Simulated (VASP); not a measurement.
Here is a VASP 6.6.1 calculation.

INCAR

```
ALGO     = Normal         # electronic algorithm
EDIFF    = 1E-6           # SCF threshold, eV
ENCUT    = 500            # plane-wave cutoff, eV
GGA      = PE             # functional
GGA_COMPAT= False        
ISIF     = 2              # what is computed and relaxed
ISMEAR   = 0              # smearing method
LASPH    = True           # aspherical terms in the spheres
LCHARG   = False          # write CHGCAR
LREAL    = False          # projectors in reciprocal space
LWAVE    = False          # write WAVECAR
NBANDS   = 12             # bands
NELM     = 120            # most SCF steps
PREC     = Accurate       # precision mode
SIGMA    = 0.1            # smearing width, eV
```

Contents of KPOINTS:

```
k-points
0
Gamma
  18 18 18
```

Contents of POSCAR:

```
Au
1.0
    0.0000000000      2.0790676194      2.0790676194
    2.0790676194      0.0000000000      2.0790676194
    2.0790676194      2.0790676194      0.0000000000
Au
1
Direct
    0.0000000000      0.0000000000      0.0000000000
```

Potentials or basis: VASP PAW PBE potentials, release 64 (Au).

Launch:

```sh
$ cat potpaw_PBE.64/Au/POTCAR > POTCAR
$ mpirun -np 1 vasp_std > vasp.out
```

Q: Estimate the pressure.

A: -0.3 GPa.

Q: What does it give for the band gap on the k mesh?

A: Zero (an odd number of electrons rules out a gap without spin polarisation).

Caveat: spin-orbit coupling is left out, which moves the levels of the heavy elements.

The PBE single point behind this needed 37 s of wall time on one MPI rank of Intel Xeon 8481C. The host was shared, so the time is rough.
